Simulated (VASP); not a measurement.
# Mo (Im-3m) in VASP: further runs

The runs below take Mo through single point, with PBEsol.

Everything below comes from runs of VASP 6.6.1. Logs are shortened: lines on timing, memory, paths and dates and some standing lists are left out, and cuts for length are marked.

**1. The cell of the first run**

Symmetry: Im-3m, No. 229, cubic system. The conventional cell has a = 3.018 Å, b = 3.018 Å, c = 3.018 Å, α = 90.00°, β = 90.00°, γ = 90.00°. Within 3.4 Å of Mo (site symmetry m-3m) lie 14 Mo at 2.61 to 3.02 Å.

**2. Single point, PBEsol**

The input, INCAR:

```
SYSTEM = Mo
ALGO = Normal
EDIFF = 1E-6
ENCUT = 500
GGA = PS
GGA_COMPAT = .False.
ISIF = 2
ISMEAR = 0
LASPH = .True.
LCHARG = .False.
LREAL = .False.
LWAVE = .False.
NBANDS = 13
NELM = 120
PREC = Accurate
SIGMA = 0.1
```

The input, KPOINTS:

```
k-points
0
Gamma
  8 8 8
  0 0 0
```

The input, POSCAR:

```
Mo
1.0
   -1.5091336076      1.5091336076      1.5091336076
    1.5091336076     -1.5091336076      1.5091336076
    1.5091336076      1.5091336076     -1.5091336076
Mo
1
Direct
    0.0000000000      0.0000000000      0.0000000000
```

Potentials or basis: VASP PAW PBE potentials, release 64 (Mo_sv).

Run with:

```sh
cat potpaw_PBE.64/Mo_sv/POTCAR > POTCAR
mpirun -np 1 vasp_std > vasp.out
```

OUTCAR:

```text
SYSTEM = Mo
   EDIFF = 1E-6
   ENCUT = 500
   GGA = PS
   ISIF = 2
   ISMEAR = 0
   LASPH = .True.
   LREAL = .False.
   NELM = 120
   PREC = Accurate

 ion  position               nearest neighbor table
   1  0.000  0.000  0.000-

  LATTYP: Found a body centered cubic cell.
 ALAT       =     3.0182672152

  Lattice vectors:

 A1 = (  -1.5091336076,   1.5091336076,   1.5091336076)
 A2 = (   1.5091336076,  -1.5091336076,   1.5091336076)
 A3 = (   1.5091336076,   1.5091336076,  -1.5091336076)

Analysis of symmetry for initial positions (statically):
=====================================================================
 Subroutine PRICEL returns:
 Original cell was already a primitive cell.

 Routine SETGRP: Setting up the symmetry group for a
 body centered cubic supercell.

 Subroutine GETGRP returns: Found 48 space group operations
 (whereof 48 operations were pure point group operations)
 out of a pool of 48 trial point group operations.

The static configuration has the point symmetry O_h .

Analysis of symmetry for dynamics (positions and initial velocities):
=====================================================================
 Subroutine PRICEL returns:
 Original cell was already a primitive cell.

 Routine SETGRP: Setting up the symmetry group for a
 body centered cubic supercell.

 Subroutine GETGRP returns: Found 48 space group operations
 (whereof 48 operations were pure point group operations)
 out of a pool of 48 trial point group operations.

The dynamic configuration has the point symmetry O_h .

 Subroutine INISYM returns: Found 48 space group operations
 (whereof 48 operations are pure point group operations),
 and found     1 'primitive' translations

----------------------------------------------------------------------------------------

                                     Primitive cell

  volume of cell :      13.7481

  direct lattice vectors                    reciprocal lattice vectors
    -1.509133608  1.509133608  1.509133608     0.000000000  0.331315927  0.331315927
     1.509133608 -1.509133608  1.509133608     0.331315927  0.000000000  0.331315927
     1.509133608  1.509133608 -1.509133608     0.331315927  0.331315927  0.000000000

  length of vectors
     2.613896084  2.613896084  2.613896084     0.468551477  0.468551477  0.468551477

  position of ions in fractional coordinates (direct lattice)
     0.000000000  0.000000000  0.000000000

  ion indices of the primitive-cell ions
   primitive index   ion index
                 1           1

----------------------------------------------------------------------------------------

 KPOINTS: k-points

Automatic generation of k-mesh.
 Grid dimensions read from file:
 generate k-points for:    8    8    8

 Generating k-lattice:

  Cartesian coordinates                     Fractional coordinates (reciprocal lattice)
     0.000000000  0.041414491  0.041414491     0.125000000  0.000000000  0.000000000
     0.041414491  0.000000000  0.041414491     0.000000000  0.125000000  0.000000000
     0.041414491  0.041414491  0.000000000     0.000000000  0.000000000  0.125000000

  Length of vectors
     0.058568935  0.058568935  0.058568935

  Shift w.r.t. Gamma in fractional coordinates (k-lattice)
     0.000000000  0.000000000  0.000000000

 Subroutine IBZKPT returns following result:
 ===========================================

 Found     29 irreducible k-points:

 Following reciprocal coordinates:
            Coordinates               Weight
  0.000000  0.000000  0.000000      1.000000
  0.125000  0.000000  0.000000     12.000000
  0.250000  0.000000  0.000000     12.000000
  0.375000  0.000000  0.000000     12.000000
  0.500000  0.000000  0.000000      6.000000
  0.125000  0.125000  0.000000     24.000000
[... 16 lines left out ...]
 -0.250000  0.250000  0.250000      6.000000
 -0.375000  0.375000  0.250000     24.000000
 [... further k-points ...]
   k-points           NKPTS =     29   k-points in BZ     NKDIM =     29   number of bands    NBANDS=     13
   number of dos      NEDOS =    301   number of ions     NIONS =      1
   total plane-waves  NPLWV =   8000
   dimension x,y,z NGX =    20 NGY =   20 NGZ =   20
   dimension x,y,z NGXF=    40 NGYF=   40 NGZF=   40
   ions per type =               1
   NGX,Y,Z   is equivalent  to a cutoff of  12.72, 12.72, 12.72 a.u.
   NGXF,Y,Z  is equivalent  to a cutoff of  25.44, 25.44, 25.44 a.u.
 SYSTEM =  Mo
   PREC   = accura    normal or accurate (medium, high low for compatibility)
   ISTART =      0    job   : 0-new  1-cont  2-samecut
   ICHARG =      2    charge: 1-file 2-atom 10-const
   ISPIN  =      1    spin polarized calculation?
   LNONCOLLINEAR =      F non collinear calculations
   LSORBIT =      F    spin-orbit coupling
   LASPH  =      T    aspherical Exc in radial PAW
   ENCUT  =  500.0 eV  36.75 Ry    6.06 a.u.   4.77  4.77  4.77*2*pi/ulx,y,z
   NELM   =    120;   NELMIN=  2; NELMDL= -5     # of ELM steps
   EDIFF  = 0.1E-05   stopping-criterion for ELM
   LREAL  =      F    real-space projection
   EDIFFG = 0.1E-04   stopping-criterion for IOM
   NSW    =      0    number of steps for IOM
   IBRION =     -1    ionic relax: 0-MD 1-quasi-New 2-CG
   NFREE  =      0    steps in history (QN), initial steepest desc. (CG)
   ISIF   =      2    stress and relaxation
   ISYM   =      2    0-nonsym 1-usesym 2-fastsym
   POTIM  = 0.5000    time-step for ionic-motion
   TEBEG  =    0.0;   TEEND  =   0.0 temperature during run
   PSTRESS=    0.0 pullay stress
   NELECT =      14.0000    total number of electrons
   NUPDOWN=      -1.0000    fix difference up-down
   EMIN   =  10.00;   EMAX   =-10.00  energy-range for DOS
   EFERMI =   0.00;   METHOD = LEGACY
   ISMEAR =     0;   SIGMA  =   0.10  broadening in eV -4-tet -1-fermi 0-gaus
   EFERMI_NEDOS =   21; number of points for ismear=-14 and -15
   IALGO  =     38    algorithm
   IMIX   =      4    mixing-type and parameters
     AMIX     =   0.40;   BMIX     =  1.00
     AMIX_MAG =   1.60;   BMIX_MAG =  1.00
  volume/ion in A,a.u.               =      13.75        92.78
  Fermi-wavevector in a.u.,A,eV,Ry     =   1.647036  3.112447 36.908910  2.712728
  Thomas-Fermi vector in A             =   2.736563
   LORBIT       =      0    0 simple, 1 ext, 2 COOP (PROOUT), +10 PAW based schemes
   GGA     = PS    functional components
   LHFCALC =     F    Hartree Fock is set to
   AEXX    =    0.0000 exact exchange contribution
   IVDW    =     0    specifies the selected vdW correction
   LEPSILON=     F    determine dielectric tensor
   LRPA    =     F    only Hartree local field effects (RPA)
 non-spin polarized calculation
 Gauss-broadening in eV      SIGMA  =   0.10
  energy-cutoff  :      500.00
  volume of cell :       13.75
 maximum number of plane-waves:       370
   NGX =  9   NGY =  9   NGZ =  9

 number of electron      14.0000004 magnetization

 Free energy of the ion-electron system (eV)
  ---------------------------------------------------
  ext. energy  EPLUGINS =         0.00000000
  ---------------------------------------------------
  free energy    TOTEN  =       -11.57590693 eV

  energy without entropy =      -11.56841141  energy(sigma->0) =      -11.57215917

 E-fermi :  14.6025     XC(G=0): -14.2653

 val. band max:       14.5919767154   @ k =   0.3750   0.1250   0.0000
 cond. band min:      14.6667913282   @ k =  -0.2500   0.3750   0.1250
 fundamental gap:      0.0748146128
 Fermi energy:        14.6025004465

 k-point     1 :       0.0000    0.0000    0.0000
  band No.  band energies     occupation
      1     -46.5965      2.00000
      2     -19.5147      2.00000
      3     -19.5147      2.00000
      4     -19.5147      2.00000
      5       6.9884      2.00000
      6      13.0078      2.00000
      7      13.0078      2.00000
      8      13.0078      2.00000
      9      16.5308      0.00000
     10      16.5308      0.00000
     11      29.5987      0.00000
     12      29.5987      0.00000
     13      29.5987      0.00000

 k-point     2 :       0.1250    0.0000    0.0000
  band No.  band energies     occupation
      1     -46.5335      2.00000
      2     -19.8465      2.00000
      3     -19.6147      2.00000
      4     -19.5184      2.00000
      5       7.7467      2.00000
      6      12.5609      2.00000
      7      12.8959      2.00000
      8      13.7728      2.00000
      9      15.9795      0.00000
     10      16.5451      0.00000
     11      30.1592      0.00000
     12      30.9260      0.00000
     13      31.2056      0.00000

 k-point     3 :       0.2500    0.0000    0.0000
  band No.  band energies     occupation
      1     -46.3786      2.00000
      2     -20.6084      2.00000
      3     -19.8496      2.00000
      4     -19.5275      2.00000
      5       9.0237      2.00000
      6      11.6350      2.00000
      7      12.9206      2.00000
      8      15.8986      0.00000
      9      15.9214      0.00000
     10      16.7197      0.00000
     11      29.9850      0.00000
     12      32.3528      0.00000
     13      34.4370      0.00000

 k-point     4 :       0.3750    0.0000    0.0000
  band No.  band energies     occupation
      1     -46.2194      2.00000
      2     -21.3248      2.00000
      3     -20.0761      2.00000
      4     -19.5370      2.00000
      5       8.8018      2.00000
      6      10.8581      2.00000
      7      14.9676      0.00000
      8      16.6174      0.00000
      9      17.1324      0.00000
     10      18.7474      0.00000
     11      27.8776      0.00000
     12      29.9750      0.00000
     13      36.2570      0.00000

 k-point     5 :       0.5000    0.0000    0.0000
  band No.  band energies     occupation
      1     -46.1521      2.00000
      2     -21.6106      2.00000
      3     -20.1676      2.00000
      4     -19.5410      2.00000
      5       8.4697      2.00000
      6      10.5679      2.00000
      7      16.6592      0.00000
      8      16.8458      0.00000
      9      17.4028      0.00000
     10      20.4145      0.00000
     11      26.8031      0.00000
     12      28.4375      0.00000
     13      33.6232      0.00000

 k-point     6 :       0.1250    0.1250    0.0000
  band No.  band energies     occupation
      1     -46.4244      2.00000
      2     -20.3668      2.00000
      3     -19.7375      2.00000
      4     -19.5961      2.00000
      5       8.9368      2.00000
      6      12.1487      2.00000
      7      12.2024      2.00000
      8      15.4651      0.00000
      9      15.4748      0.00000
     10      16.9063      0.00000
     11      31.1692      0.00000
     12      31.8219      0.00000
     13      32.9186      0.00000

 k-point     7 :       0.2500    0.1250    0.0000
  band No.  band energies     occupation
      1     -46.2667      2.00000
      2     -21.0187      2.00000
      3     -20.0282      2.00000
      4     -19.6346      2.00000
      5       9.5952      2.00000
      6      11.2871      2.00000
      7      12.8274      2.00000
      8      15.7947      0.00000
      9      17.3241      0.00000
     10      18.4183      0.00000
     11      29.5192      0.00000
     12      31.2943      0.00000
     13      35.3080      0.00000
[... 193 lines left out ...]
 k-point    20 :      -0.3750    0.5000    0.1250
  band No.  band energies     occupation
      1     -46.0780      2.00000
      2     -21.2980      2.00000
      3     -20.5468      2.00000
      4     -19.8949      2.00000
      5       9.9154      2.00000
      6      11.4512      2.00000
      7      12.3789      2.00000
      8      15.5422      0.00000
      9      18.5709      0.00000
     10      22.7485      0.00000
     11      27.8609      0.00000
     12      30.5540      0.00000
     13      33.1781      0.00000

 k-point    21 :      -0.3750   -0.3750    0.1250
  band No.  band energies     occupation
      1     -46.0384      2.00000
      2     -21.0272      2.00000
      3     -21.0272      2.00000
      4     -19.9095      2.00000
      5      10.9716      2.00000
      6      10.9716      2.00000
      7      11.2512      2.00000
      8      17.3813      0.00000
      9      17.3813      0.00000
     10      26.4120      0.00000
     11      27.0942      0.00000
     12      27.0942      0.00000
     13      35.7830      0.00000

 k-point    22 :       0.2500    0.2500    0.2500
  band No.  band energies     occupation
      1     -46.1145      2.00000
      2     -20.5971      2.00000
      3     -20.5971      2.00000
      4     -20.5971      2.00000
      5      11.7429      2.00000
      6      11.7429      2.00000
      7      11.7429      2.00000
      8      17.5664      0.00000
      9      17.5664      0.00000
     10      25.6268      0.00000
     11      27.6496      0.00000
     12      27.6496      0.00000
     13      27.6496      0.00000

 k-point    23 :      -0.2500    0.2500    0.2500
  band No.  band energies     occupation
      1     -46.1935      2.00000
      2     -20.6532      2.00000
      3     -20.2160      2.00000
      4     -20.2160      2.00000
      5      10.7090      2.00000
      6      11.2664      2.00000
      7      13.9066      2.00000
      8      13.9066      2.00000
      9      15.6262      0.00000
     10      18.8367      0.00000
     11      30.6771      0.00000
     12      34.7564      0.00000
     13      35.3919      0.00000

 k-point    24 :      -0.3750    0.3750    0.2500
  band No.  band energies     occupation
      1     -46.0590      2.00000
      2     -21.0690      2.00000
      3     -20.4626      2.00000
      4     -20.2821      2.00000
      5       9.9352      2.00000
      6      10.7637      2.00000
      7      13.8836      2.00000
      8      14.8723      0.00014
      9      18.0834      0.00000
     10      20.6443      0.00000
     11      30.1290      0.00000
     12      32.4636      0.00000
     13      33.1904      0.00000

 [... further k-points ...]
[... 5 lines left out ...]
  --------------------------------------------------------------------------------------
  -------------------------------------------------------------------------------------
  Total        3.2880277      3.2880277      3.2880277     -0.0000000     -0.0000000     -0.0000000
  in kB      383.1801369    383.1801369    383.1801369     -0.0000000     -0.0000000     -0.0000000
  external PRESSURE =     383.1801369 kB  Pullay stress =       0.0000000 kB

 VOLUME and BASIS-vectors are now :
 -----------------------------------------------------------------------------
  energy-cutoff  :      500.00
  volume of cell :       13.75
      direct lattice vectors                 reciprocal lattice vectors
    -1.509133608  1.509133608  1.509133608     0.000000000  0.331315927  0.331315927
     1.509133608 -1.509133608  1.509133608     0.331315927  0.000000000  0.331315927
     1.509133608  1.509133608 -1.509133608     0.331315927  0.331315927  0.000000000

 POSITION                                       TOTAL-FORCE (eV/Angst)
 -----------------------------------------------------------------------------------
      0.00000      0.00000      0.00000        -0.000000      0.000000      0.000000
 -----------------------------------------------------------------------------------
    total drift:                                0.000000     -0.000000     -0.000000

  FREE ENERGIE OF THE ION-ELECTRON SYSTEM (eV)
  ---------------------------------------------------
  free  energy   TOTEN  =       -11.5759069327 eV

  energy  without entropy=      -11.5684114051  energy(sigma->0) =      -11.57215917
```

Wall time 4.6 s (1 thread of Intel Xeon Platinum 8488C (Sapphire Rapids), shared host); peak memory 0.13 GiB.

Results:

| Item | Value |
| --- | --- |
| Free energy | -11.5759 eV |
| Pressure | 38.3 GPa |
| Band gap on the k mesh | zero (band 7 reaches 19.45 eV, above the bottom of band 8 at 13.01 eV) |

Levels at points of the mesh, in eV from the Fermi level:
```csv
k point,band 3,band 4,band 5,band 6,band 7,band 8,band 9,band 10,band 11,band 12
"(0.00, 0.00, 0.00)",-34.12,-34.12,-7.61,-1.59,-1.59,-1.59,1.93,1.93,15.00,15.00
"(0.50, 0.00, 0.00)",-34.77,-34.14,-6.13,-4.03,2.06,2.24,2.80,5.81,12.20,13.83
"(0.50, 0.50, 0.50)",-35.54,-35.54,-6.50,-6.50,4.85,4.85,4.85,10.14,10.14,10.14
```

Caveat: the k points lie up to 0.37 Å⁻¹ apart; the PAW data sets were made with another functional, which shifts forces and pressure a little.

**3. Single point, PBEsol**

This run uses another cell than the first one, of 15.29 Å³/atom, 1.112 times its volume.

The input, INCAR:

```
SYSTEM = Mo
PREC = Accurate
ENCUT = 500
EDIFF = 1E-6
ISMEAR = 0
SIGMA = 0.1
LREAL = .False.
LASPH = .True.
NELM = 120
ALGO = Normal
ISIF = 2
LWAVE = .False.
LCHARG = .True.
GGA = PS
LELF = .True.
LVHAR = .True.
NBANDS = 13
GGA_COMPAT = .False.
```

The input, KPOINTS:

```
Automatic mesh
0
Gamma
  10 10 10
  0 0 0
```

The input, POSCAR:

```
Mo
1.0
   -1.5634593561      1.5634593561      1.5634593561
    1.5634593561     -1.5634593561      1.5634593561
    1.5634593561      1.5634593561     -1.5634593561
Mo
1
Direct
    0.0000000000      0.0000000000      0.0000000000
```

Potentials or basis: VASP PAW PBE potentials, release 64 (Mo_sv).

Run with:

```sh
cat potpaw_PBE.64/Mo_sv/POTCAR > POTCAR
mpirun -np 1 vasp_std > vasp.out
```

It took 6.1 s on 1 thread of Intel Xeon Platinum 8488C (Sapphire Rapids), shared host; peak memory 0.12 GiB.

It converged, with:

* Free energy: -11.7651 eV
* Pressure: 0.7 GPa
* Band gap on the k mesh: zero (band 7 reaches 16.99 eV, above the bottom of band 8 at 11.43 eV)

Levels at points of the mesh, in eV from the Fermi level:
| k point | band 5 | band 6 | band 7 | band 8 | band 9 | band 10 |
| --- | --- | --- | --- | --- | --- | --- |
| (0.00, 0.00, 0.00) | -7.48 | -1.52 | -1.52 | -1.52 | 1.58 | 1.58 |
| (0.50, 0.00, 0.00) | -5.60 | -3.63 | 1.57 | 1.63 | 2.28 | 4.84 |
| (0.50, 0.50, 0.50) | -5.76 | -5.76 | 4.04 | 4.04 | 4.04 | 9.08 |

Caveat: the PAW data sets were made with another functional, which shifts forces and pressure a little.
